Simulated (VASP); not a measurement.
Write the native input for VASP 6.6.1 that does the following.

- Task: single point
- Functional: r2SCAN
- Potentials or basis: VASP PAW PBE potentials, release 64 (Cr_pv)
- Cutoff: 550 eV
- k mesh: 15 × 15 × 15
- Occupations: fermi-dirac, width 0.3 eV
- Spin: no spin polarisation
- Dipole correction: no
- Further INCAR settings: ALGO = Normal; EDIFF = 1e-06; NBANDS = 12

Crystal: Cr.

```xyz
1
Lattice="-1.4150 1.4150 1.4150 1.4150 -1.4150 1.4150 1.4150 1.4150 -1.4150" Properties=species:S:1:pos:R:3 pbc="T T T"
Cr    0.0000    0.0000    0.0000
```

The input as run:

POSCAR

```
Cr
1.0
   -1.4149597590      1.4149597590      1.4149597590
    1.4149597590     -1.4149597590      1.4149597590
    1.4149597590      1.4149597590     -1.4149597590
Cr
1
Direct
    0.0000000000      0.0000000000      0.0000000000
```

INCAR.step1

```
PREC = Accurate
ENCUT = 550
ISMEAR = -1
SIGMA = 0.3
LREAL = False
LASPH = True
NELM = 120
NBANDS = 12
GGA = PE
ALGO = Normal
EDIFF = 1E-5
LWAVE = True
LCHARG = False
GGA_COMPAT = False
```

INCAR.step2

```
PREC = Accurate
ENCUT = 550
EDIFF = 1E-6
ISMEAR = -1
SIGMA = 0.3
LREAL = False
LASPH = True
NELM = 120
ALGO = Normal
ISIF = 2
LWAVE = False
LCHARG = True
METAGGA = R2SCAN
LMIXTAU = True
LELF = True
LVHAR = True
NBANDS = 12
ISTART = 1
GGA_COMPAT = False
```

KPOINTS

```
regular mesh
0
Gamma
  15 15 15
```

Potentials or basis: VASP PAW PBE potentials, release 64 (Cr_pv).

Launch:

```bash
$ cat potpaw_PBE.64/Cr_pv/POTCAR > POTCAR
$ cp INCAR.step1 INCAR
$ mpirun -np 1 vasp_std > vasp.out
$ cp INCAR.step2 INCAR
$ mpirun -np 1 vasp_std > vasp.out
```

Results of the run:

* Pressure: 2.3 GPa
* Band gap on the k mesh: zero (bands 6 and 7 overlap by 3.42 eV)

Caveat: so wide a smearing shifts energies and pressures; the PAW data sets were made with another functional, which shifts forces and pressure a little; the run has no spin polarisation.

It took 2.5 min on 1 thread of Intel Xeon 8259CL (shared host), peak memory 0.11 GiB.
